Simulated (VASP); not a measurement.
Here is a VASP 6.6.1 calculation.

The input INCAR:

```
SYSTEM = YScI6
ALGO = Normal
EDIFF = 1E-6
ENCUT = 520
GGA = PS
ISIF = 2
ISMEAR = -1
LASPH = .True.
LCHARG = .False.
LREAL = .False.
LWAVE = .False.
NBANDS = 42
NELM = 60
PREC = Accurate
SIGMA = 0.05
```

File KPOINTS:

```
k-points
0
Gamma
  4 4 4
  0 0 0
```

File POSCAR:

```
YScI6
1.0
    3.6254870855      2.0933230063      6.6120628188
   -3.6254525323      2.0933909822      6.6120144454
    0.0000768508     -4.1863390822      6.6118953749
Y Sc I
1 1 6
Direct
    0.5100285352      0.4968757886      0.4951099471
    0.0100164941     -0.0031137717     -0.0048899554
    0.6001459304      0.9209260213      0.2365357278
    0.9341054451      0.2383200163      0.5852010093
    0.7685611722      0.4067746579      0.0710151237
    0.0859543299      0.7554979380      0.4049632307
    0.4199154167      0.0728042787      0.7536659926
    0.2513555765      0.5869844374      0.9192063185
```

Potentials or basis: VASP PAW PBE potentials, release 64 (Y_sv, Sc_sv, I).

Command:

```console
$ cat potpaw_PBE.64/Y_sv/POTCAR potpaw_PBE.64/Sc_sv/POTCAR potpaw_PBE.64/I/POTCAR > POTCAR
$ mpirun -np 1 vasp_std > vasp.out
```

Question: Predict the band gap on the k mesh.

Answer: 1.75 eV (least direct gap 1.83 eV).

Question: Estimate the largest force.

Answer: 0.012 eV/Å.

Forces on the atoms (eV/Å):
```
Y    0.000  0.000  0.000
Sc   0.000  0.000  0.000
I   -0.005 -0.008 -0.007
I   -0.005  0.008 -0.007
I   -0.010 -0.001  0.007
I    0.005 -0.008  0.007
I    0.004  0.008  0.007
I    0.010  0.001 -0.007
```

Caveat: the PAW data sets were made with another functional, which shifts forces and pressure a little; spin-orbit coupling is left out, which moves the levels of the heavy elements. A k mesh can miss the band edges.

The PBEsol single point behind this (8 atoms in its input) took 12 min on one MPI rank of Intel Xeon Platinum 8259CL (Skylake/Cascade Lake). The host was shared with other jobs.
